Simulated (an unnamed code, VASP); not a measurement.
# GdO: VASP beside the unnamed code

```
Gd O
1.0
     0.00000    2.65704    2.65704
     2.65704    0.00000    2.65704
     2.65704    2.65704    0.00000
Gd O
1 1
Direct
  0.00000 0.00000 0.00000
  0.25000 0.25000 0.25000
```

Alike in both runs: functional PBEsol; k mesh 10 × 10 × 10; occupations gaussian, width 0.05 eV; collinear spin.

The unnamed code relaxed the structure, and its values are those at the end. VASP's run is a single point on that final structure, the one shown.

|  | VASP | unnamed code |
| --- | --- | --- |
| version | VASP 6.6.1 | unnamed code |
| potentials or method | VASP PAW PBE potentials, release 64 (Gd, O), cutoff 600 eV | scalar-relativistic, plane waves, PAW |
| valence electrons in the cell | 24 | 24 |

The unnamed code gave:

```
gap on the k mesh at the Fermi level (eV)                     : none
pressure (GPa)                                                : 0.0
net moment per atom (μB)                                      : 3.75
size of the moment on the site where the two differ most (μB) : 6.80
```

Estimate VASP's values.

gap on the k mesh at the Fermi level (eV): none; pressure (GPa): 0.1; net moment per atom (μB): 3.76; size of the moment on the site where the two differ most (μB): 6.87.

VASP's potentials were made for PBE, not for PBEsol. Site moments also hang on the region over which each program counts them. A gap of «none» marks a metal or a gap that the smearing closes.

Spin-orbit coupling is off throughout.

Cost of the runs:

|  | VASP | unnamed code |
| --- | --- | --- |
| wall time | not given | 3.9 s |
| run on | 1 core | 8 threads |
| processor | Intel Xeon 8259CL | AMD EPYC 9R45 (Zen 5) |
| launch command | `mpirun -np 1 vasp_std > vasp.out` | `dft run input.yaml --threads 8 --pin off --max-ram 14336MiB --backend cpu --events-out ev --progress --plain --runs-dir out` |

Each time is that of a single run on a shared host, so it is rough. The unnamed code's time covers its whole relaxation, of 7 steps. The unnamed code was a development build. These times show the scale of the cost.
